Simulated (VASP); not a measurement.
Mg3Zn7S10, 20 atoms in the cell. The typed cell holds 20 atoms: a = 6.380 Å, b = 6.745 Å, c = 10.321 Å, α = 108.27°, β = 90.00°, γ = 89.99°. 

```yaml
Program: VASP 6.6.1
Task: single point
Functional: PBE
Potentials_or_basis: VASP PAW PBE potentials, release 64 (Mg, S, Zn)
Cutoff: 600 eV
k_mesh: 2 × 2 × 1, shifted
Occupations: gaussian, width 0.1 eV
Spin: no spin polarisation
Dipole_correction: no
Further_INCAR_settings: ALGO = Normal; EDIFF = 1e-06; NBANDS = 91; ISYM = 0
```

Potentials or basis: VASP PAW PBE potentials, release 64 (Mg, S, Zn).

Launch:

```console
$ cat potpaw_PBE.64/Mg/POTCAR potpaw_PBE.64/S/POTCAR potpaw_PBE.64/Zn/POTCAR > POTCAR
$ mpirun -np 1 vasp_std > vasp.out
```

Hardware: 1 thread of Oxide Virtual Turin-like Processor, with other jobs on the host.

Question: Estimate the wall time of this run.

Answer: Wall time 3.9 min on 1 thread of Oxide Virtual Turin-like Processor, with other jobs on the host, peak memory 0.51 GiB. Counts: scf iterations 18, k points 2.
